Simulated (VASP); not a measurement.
# MgO (P6_3/mmc) in VASP: elastic constants with PBE

Aim: the elastic constants of MgO with PBE.

All numbers are computed with VASP 6.6.1; they aren't measurements. Logs are shortened: lines on timing, memory, paths and dates and some standing lists are left out, and cuts for length are marked.

### 1 The cell of the first run

Symmetry: P6_3/mmc, No. 194, hexagonal system. Conventional cell: a = 3.362 Å, b = 3.362 Å, c = 4.063 Å, α = 90.00°, β = 90.00°, γ = 120.00°. Mg (site symmetry -6m2) has 5 O at 1.94 to 2.03 Å within 2.6 Å. Within 2.6 Å of O (site symmetry -6m2) lie 5 Mg at 1.94 to 2.03 Å.

### 2 Elastic constants, PBE

INCAR

```
SYSTEM = MgO
ALGO = Normal
EDIFF = 1E-8
ENCUT = 600
GGA = PE
IBRION = 6
ISIF = 3
ISMEAR = 0
LASPH = .TRUE.
LCHARG = .TRUE.
LREAL = .FALSE.
LWAVE = .FALSE.
NELM = 100
NFREE = 2
NSW = 1
POTIM = 0.015
PREC = Accurate
SIGMA = 0.01
```

KPOINTS

```
k-points
0
G
  12 12 6
  0 0 0
```

POSCAR

```
MgO
1.0
    3.3616394071      0.0000000000      0.0000000000
   -1.6808197036      2.9112651250      0.0000000000
    0.0000000000      0.0000000000      4.0627825450
Mg O
2 2
Direct
    0.6666666667      0.3333333333      0.7500000000
    0.3333333333      0.6666666667      0.2500000000
    0.6666666667      0.3333333333      0.2500000000
    0.3333333333      0.6666666667      0.7500000000
```

Potentials or basis: VASP PAW PBE potentials, release 64 (Mg, O).

Command:

```sh
cat potpaw_PBE.64/Mg/POTCAR potpaw_PBE.64/O/POTCAR > POTCAR
mpirun -np 1 vasp_std > vasp.out
```

OUTCAR:

```text
SYSTEM = MgO
   EDIFF = 1E-8
   ENCUT = 600
   GGA = PE
   IBRION = 6
   ISIF = 3
   ISMEAR = 0
   LASPH = .TRUE.
   LREAL = .FALSE.
   NELM = 100
   NFREE = 2
   NSW = 1
   POTIM = 0.015
   PREC = Accurate

 ion  position               nearest neighbor table
   1  0.667  0.333  0.750-   4 1.94   4 1.94   4 1.94   3 2.03   3 2.03   2 2.81   2 2.81   2 2.81
                             2 2.81   2 2.81   2 2.81
   2  0.333  0.667  0.250-   3 1.94   3 1.94   3 1.94   4 2.03   4 2.03   1 2.81   1 2.81   1 2.81
                             1 2.81   1 2.81   1 2.81
   3  0.667  0.333  0.250-   2 1.94   2 1.94   2 1.94   1 2.03   1 2.03
   4  0.333  0.667  0.750-   1 1.94   1 1.94   1 1.94   2 2.03   2 2.03

  LATTYP: Found a hexagonal cell.
 ALAT       =     3.3616394071
 C/A-ratio  =     1.2085717869

  Lattice vectors:

 A1 = (   3.3616394071,   0.0000000000,   0.0000000000)
 A2 = (  -1.6808197036,   2.9112651250,   0.0000000000)
 A3 = (   0.0000000000,   0.0000000000,   4.0627825450)

Analysis of symmetry for initial positions (statically):
=====================================================================
 Subroutine PRICEL returns:
 Original cell was already a primitive cell.

 Routine SETGRP: Setting up the symmetry group for a
 hexagonal supercell.

 Subroutine GETGRP returns: Found 24 space group operations
 (whereof 12 operations were pure point group operations)
 out of a pool of 24 trial point group operations.

The static configuration has the point symmetry D_3d.
 The point group associated with its full space group is D_6h.

Analysis of symmetry for dynamics (positions and initial velocities):
=====================================================================
 Subroutine PRICEL returns:
 Original cell was already a primitive cell.

 Routine SETGRP: Setting up the symmetry group for a
 hexagonal supercell.

 Subroutine GETGRP returns: Found 24 space group operations
 (whereof 12 operations were pure point group operations)
 out of a pool of 24 trial point group operations.

The dynamic configuration has the point symmetry D_3d.
 The point group associated with its full space group is D_6h.

 Subroutine INISYM returns: Found 24 space group operations
 (whereof 12 operations are pure point group operations),
 and found     1 'primitive' translations

----------------------------------------------------------------------------------------

                                     Primitive cell

  volume of cell :      39.7609

  direct lattice vectors                    reciprocal lattice vectors
     3.361639407  0.000000000  0.000000000     0.297473905  0.171746639  0.000000000
    -1.680819704  2.911265125  0.000000000     0.000000000  0.343493278  0.000000000
     0.000000000  0.000000000  4.062782545     0.000000000  0.000000000  0.246136727

  length of vectors
     3.361639407  3.361639407  4.062782545     0.343493278  0.343493278  0.246136727

  position of ions in fractional coordinates (direct lattice)
     0.666666667  0.333333333  0.750000000
     0.333333333  0.666666667  0.250000000
     0.666666667  0.333333333  0.250000000
     0.333333333  0.666666667  0.750000000

  ion indices of the primitive-cell ions
   primitive index   ion index
                 1           1
                 2           2
                 3           3
                 4           4

----------------------------------------------------------------------------------------

 KPOINTS: k-points

Automatic generation of k-mesh.
 Grid dimensions read from file:
 generate k-points for:   12   12    6
[... 123 lines left out ...]
  in kB      214.5431592    214.5431592    212.3072460     -0.0000000      0.0000000      0.0000000
  external PRESSURE =     213.7978548 kB  Pullay stress =       0.0000000 kB
[... 95 lines left out ...]
  FREE ENERGIE OF THE ION-ELECTRON SYSTEM (eV)
  ---------------------------------------------------
  free  energy   TOTEN  =       -23.2506213156 eV

  energy  without entropy=      -23.2506213156  energy(sigma->0) =      -23.25062132

[... ionic steps 4 to 18 ...]

--------------------------------------- Ionic step       19  -------------------------------------------

 number of electron      16.0000006 magnetization

------------------------ aborting loop because EDIFF is reached ----------------------------------------
[... 71 lines left out ...]
--------------------------------------- Ionic step       21  -------------------------------------------

 number of electron      16.0000005 magnetization

 Free energy of the ion-electron system (eV)
  ---------------------------------------------------
  ext. energy  EPLUGINS =         0.00000000
  ---------------------------------------------------
  free energy    TOTEN  =       -23.33970169 eV

  energy without entropy =      -23.33970169  energy(sigma->0) =      -23.33970169

 E-fermi :   2.7920     XC(G=0): -10.5332

 val. band max:        2.7243524083   @ k =   0.0000   0.0000   0.0000
 cond. band min:       6.6868925215   @ k =   0.0000   0.0000   0.0000
 fundamental gap:      3.9625401133
 Fermi energy:         2.7920406072

 k-point     1 :       0.0000    0.0000    0.0000
  band No.  band energies     occupation
      1     -14.7019      2.00000
      2     -13.0402      2.00000
      3      -1.3248      2.00000
      4       0.7851      2.00000
      5       0.7851      2.00000
      6       1.7591      2.00000
      7       1.7591      2.00000
      8       2.7244      2.00000
      9       6.6869      0.00000
     10      13.0267      0.00000
     11      15.7266      0.00000
     12      16.0289      0.00000
[... 331 lines left out ...]
 k-point    24 :       0.3333    0.0000    0.1667
  band No.  band energies     occupation
      1     -14.0694      2.00000
      2     -13.2268      2.00000
      3      -1.1400      2.00000
      4      -0.2191      2.00000
      5       0.3624      2.00000
      6       0.5589      2.00000
      7       1.9048      2.00000
      8       2.0369      2.00000
      9       9.4884      0.00000
     10      12.2969      0.00000
     11      14.0165      0.00000
     12      15.9696      0.00000

 [... further k-points ...]

------------------------ aborting loop because EDIFF is reached ----------------------------------------

  FORCE on cell =-STRESS in cart. coord.  units (eV):
  Direction    XX          YY          ZZ          XY          YZ          ZX
  --------------------------------------------------------------------------------------
  -------------------------------------------------------------------------------------
  Total        5.3234707      5.3234707      5.2799694     -0.0000000      0.0000000      0.0000000
  in kB      214.5107150    214.5107150    212.7578176     -0.0000000      0.0000000      0.0000000
  external PRESSURE =     213.9264159 kB  Pullay stress =       0.0000000 kB
[... 19 lines left out ...]
  FREE ENERGIE OF THE ION-ELECTRON SYSTEM (eV)
  ---------------------------------------------------
  free  energy   TOTEN  =       -23.3397016927 eV

  energy  without entropy=      -23.3397016927  energy(sigma->0) =      -23.33970169

 INTERNAL STRAIN TENSORS FROM STRAINED CELLS
 ============================================

 INTERNAL STRAIN TENSOR FOR ION    1 for displacements in x,y,z  (eV/Angst):
          X           Y           Z          XY          YZ          ZX
  --------------------------------------------------------------------------------
  x    -0.00000     0.00000    -0.00000    12.91716    -0.00000    -0.00000
  y    12.93089   -12.95484    -0.00000     0.00003     0.00006     0.00002
  z     0.00000    -0.00000     0.00000     0.00000    -0.01079     0.00000

 INTERNAL STRAIN TENSORS FROM DISPLACED ATOMS
 ============================================

 INTERNAL STRAIN TENSOR FOR ION    1 for displacements in x,y,z  (eV/Angst):
          X           Y           Z          XY          YZ          ZX
  --------------------------------------------------------------------------------
  x    -0.00000     0.00000     0.00000    12.92134     0.00000     0.00000
  y    12.92134   -12.92134    -0.00000     0.00000     0.00000     0.00000
  z    -0.00000    -0.00000    -0.00000     0.00000    -0.00000     0.00000

 INTERNAL STRAIN TENSOR FOR ION    4 for displacements in x,y,z  (eV/Angst):
          X           Y           Z          XY          YZ          ZX
  --------------------------------------------------------------------------------
  x     0.00000    -0.00000    -0.00000   -14.10662     0.00000     0.00000
  y   -14.10662    14.10662    -0.00000    -0.00000     0.00000     0.00000
  z     0.00000     0.00000     0.00000     0.00000     0.00000     0.00000

 Eigenvectors and eigenvalues of the dynamical matrix
 ----------------------------------------------------

   1 f  =   18.903390 THz   118.773500 2PiTHz  630.549206 cm-1    78.178103 meV
             X         Y         Z           dx          dy          dz
      1.680820  0.970422  3.047087     0.000000   -0.000000    0.238317
     -0.000000  1.940843  1.015696    -0.000000    0.000000   -0.238317
      1.680820  0.970422  1.015696     0.000000   -0.000000   -0.665736
     -0.000000  1.940843  3.047087    -0.000000    0.000000    0.665736
[... 71 lines left out ...]
  12 f/i=    0.004535 THz     0.028492 2PiTHz    0.151261 cm-1     0.018754 meV
             X         Y         Z           dx          dy          dz
      1.680820  0.970422  3.047087     0.000000    0.000000    0.549247
     -0.000000  1.940843  1.015696     0.000000    0.000000    0.549247
      1.680820  0.970422  1.015696     0.000000    0.000000    0.445341
     -0.000000  1.940843  3.047087     0.000000    0.000000    0.445341

--------------------------------------------------------------------------------------------------------

 ELASTIC MODULI CONTR FROM IONIC RELAXATION (kBar)
 Direction    XX          YY          ZZ          XY          YZ          ZX
 --------------------------------------------------------------------------------
 XX       -1108.2723   1108.2723     -0.0000      0.0000     -0.0000      0.0000
 YY        1108.2723  -1108.2723      0.0000      0.0000      0.0000     -0.0000
 ZZ          -0.0000      0.0000     -0.0000     -0.0000     -0.0000      0.0000
 XY           0.0000      0.0000     -0.0000  -1108.2723     -0.0000      0.0000
 YZ          -0.0000      0.0000     -0.0000     -0.0000     -0.0000      0.0000
 ZX           0.0000     -0.0000      0.0000      0.0000      0.0000     -0.0000
 --------------------------------------------------------------------------------

 TOTAL ELASTIC MODULI (kBar)
 Direction    XX          YY          ZZ          XY          YZ          ZX
 --------------------------------------------------------------------------------
 XX        2447.5703   2250.4862    865.3357     -0.0000      0.0000      0.0000
 YY        2250.4862   2447.5703    865.3357     -0.0000     -0.0000     -0.0000
 ZZ         865.3357    865.3357   4015.6466     -0.0000      0.0000      0.0000
 XY          -0.0000     -0.0000     -0.0000     98.5420      0.0000      0.0000
 YZ           0.0000     -0.0000      0.0000      0.0000   1257.6306     -0.0000
 ZX           0.0000      0.0000      0.0000      0.0000     -0.0000   1257.6306
 --------------------------------------------------------------------------------
```

Wall time 9.7 min (1 thread of Intel Xeon 6975P-C (Granite Rapids), shared host); peak memory 0.42 GiB.

Results:

* Voigt bulk modulus: 209 GPa
* Highest phonon frequency at Γ, LO-TO splitting left out: 631 cm⁻¹

Phonon frequencies in cm⁻¹ (negative: imaginary):
| q point | frequencies |
| --- | --- |
| (0.000, 0.000, 0.000) | 0 0 0 303 303 450 468 602 602 620 620 631 |

Elastic tensor in Voigt notation (GPa, in the Cartesian axes of the cell as first typed):
```
266 246 108   0   0   0
246 266 108   0   0   0
108 108 423   0   0   0
  0   0   0 126   0   0
  0   0   0   0 126   0
  0   0   0   0   0  10
```

Clamped-ion elastic tensor (GPa):
```
377 136 108   0   0   0
136 377 108   0   0   0
108 108 423   0   0   0
  0   0   0 126   0   0
  0   0   0   0 126   0
  0   0   0   0   0 121
```

Note on the elastic constants: the cell is under a pressure of 21.4 GPa, the mean of the first three numbers on OUTCAR's first "in kB" line. By the convention of its IBRION = 6 tables, VASP leaves the pressure out of the nine constants of the upper-left block (C11, C12, …, C33). The slopes of stress against strain, which give the moduli and decide stability, include it. So 21.4 GPa was added to those nine, and the others, such as C44, are unchanged. That makes C11 266 GPa in place of 245, and the Voigt bulk modulus 209 GPa in place of 187. The table in the OUTCAR excerpt is as VASP printed it.

Caveat: the cell is under stress, which shifts elastic constants.
